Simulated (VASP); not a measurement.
Crystal: BiO5.

```
Bi O
1.0
     4.20485    0.00000    0.00000
    -2.10243    3.64151    0.00000
     0.00000    0.00000    5.51402
Bi O
1 5
Direct
  0.00000 0.00000 0.50000
  0.50000 0.00000 0.50000
  0.00000 0.50000 0.50000
  0.50000 0.50000 0.50000
  0.33333 0.66667 0.00000
  0.66667 0.33333 0.00000
```

The cell was generated, and may not be a known phase.

```yaml
Program: VASP 6.6.1
Task: relaxation of cell and atoms
Functional: PBE
Potentials_or_basis: VASP PAW PBE potentials, release 64 (Bi_d, O_h)
Cutoff: 1340 eV
k_mesh: 5 × 5 × 3
Occupations: gaussian, width 0.2 eV
Spin: no spin polarisation
```

At the start: pressure 12.5 GPa; volume 14.07 Å³/atom.

Q: How do energy, volume and symmetry change on relaxing?

A: Over 7 steps the energy falls by 77.0 meV/atom and the volume is 17.17 Å³/atom (+22.0 %); space group P6/mmm (No. 191, to 0.1 Å) before and after.

Step by step:
```tsv
step	energy change (eV)	largest force (eV/Å)	pressure (GPa)	volume (Å³)
1	0.0000	0.0000	12.50	84.43
2	-0.3050	0.0000	-3.59	98.46
3	-0.3979	0.0000	0.70	93.30
4	-0.3979	0.0000	0.52	93.48
5	-0.4113	0.0000	0.40	94.44
6	-0.4412	0.0000	0.15	97.30
7	-0.4622	0.0000	0.04	103.00
```

Final structure:
```xyz
6
Lattice="4.4003 0.0000 0.0000 -2.2001 3.8107 0.0000 0.0000 0.0000 6.1428" Properties=species:S:1:pos:R:3 pbc="T T T"
Bi   -2.2001    3.8107    3.0714
O     0.0000    3.8107    3.0714
O    -1.1001    1.9054    3.0714
O     1.1001    1.9054    3.0714
O     0.0000    2.5405    6.1428
O     2.2001    1.2702    0.0000
```

Caveat: the k points lie up to 0.34 Å⁻¹ apart in the final cell, too coarse for converged energies and pressures of a metal; the volume moved by over 15 % at a fixed basis, so the end points are rough; an odd number of electrons without spin polarisation forces a metal; a magnetic or distorted state may lie lower.

The PBE cell relaxation behind this (6 atoms in its input) needed 13 min on one MPI rank of Intel Xeon Platinum 8259CL (Skylake/Cascade Lake). The command was `mpirun -np 1 vasp_std > vasp.out`. The host was shared with other jobs, which can slow a run.
